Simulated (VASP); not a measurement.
A run of VASP 6.6.1:

INCAR

```
ALGO = Normal
EDIFF = 1E-6
ENCUT = 1010
GGA = PS
GGA_COMPAT = False
ISIF = 2
ISMEAR = -1
LASPH = True
LCHARG = True
LELF = True
LREAL = Auto
LVHAR = True
LWAVE = False
NBANDS = 76
NELM = 120
NELMDL = -8
PREC = Accurate
SIGMA = 0.05
```

Contents of KPOINTS:

```
k-points
0
Gamma
  1 1 1
```

POSCAR

```
Si20H10CF2
1.0
    7.6791800000      0.0000000000      0.0000000000
    0.0000000000      7.6791800000      0.0000000000
    0.0000000000      0.0000000000     22.2543620000
H Si C F
10 20 1 2
Direct
    0.4093926695      0.0000000000      0.0449350109
    0.0906086327      0.0000000000      0.0449350109
    0.9093939718      0.0000000000      0.0449350109
    0.5906099349      0.0000000000      0.0449350109
    0.4093926695      0.5000013022      0.0449350109
    0.0906086327      0.5000013022      0.0449350109
    0.9093939718      0.5000013022      0.0449350109
    0.5906099349      0.5000013022      0.0449350109
    0.2423435836      0.4731494769      0.3816914635
    0.7745097784      0.4922530791      0.3778809745
    0.2500006511      0.0000000000      0.0838262629
    0.7500019533      0.0000000000      0.0838262629
    0.2500006511      0.5000013022      0.0838262629
    0.7500019533      0.5000013022      0.0838262629
    0.2499615844      0.2470185619      0.1419946346
    0.7499498644      0.2472529619      0.1419901411
    0.2499615844      0.7516687980      0.1470722908
    0.7500800867      0.7514474202      0.1470992518
   -0.0002734667      0.2513419402      0.1981499178
    0.5001185022      0.2513028735      0.1983880733
    0.0000781333      0.7580236431      0.2097746051
    0.5001054800      0.7579455098      0.2099768126
    0.0000130222      0.0068366675      0.2681092363
    0.4999752578      0.0070320008      0.2680283533
    0.0012240890      0.4890626343      0.2600928303
    0.5001054800      0.4890365898      0.2613330366
    0.2502350511      0.0892543214      0.3085732136
    0.7501451978      0.0898793882      0.3087754212
    0.2493104733      0.4112939142      0.3199462649
    0.7531272870      0.4134425811      0.3190520582
    0.6038014476      0.3229120818      0.4370828514
    0.5227511271      0.4421175178      0.4697416174
    0.7408212856      0.2795610990      0.4699842665
```

Potentials or basis: VASP PAW PBE potentials, release 64 (H_h, Si, C_h, F_h).

The run is started by

```sh
$ cat potpaw_PBE.64/H_h/POTCAR potpaw_PBE.64/Si/POTCAR potpaw_PBE.64/C_h/POTCAR potpaw_PBE.64/F_h/POTCAR > POTCAR
$ mpirun -np 1 vasp_gam > vasp.out
```

Hardware: 1 thread of Intel(R) Xeon(R) Platinum 8259CL CPU @ 2.50GHz (Skylake/Cascade Lake) (shared host).

**Question.** Estimate the wall time of this run.

**Answer.** Wall time 14 min on 1 thread of Intel(R) Xeon(R) Platinum 8259CL CPU @ 2.50GHz (Skylake/Cascade Lake) (shared host), peak memory 2.3 GiB. Counts: scf iterations 31, k points 1.
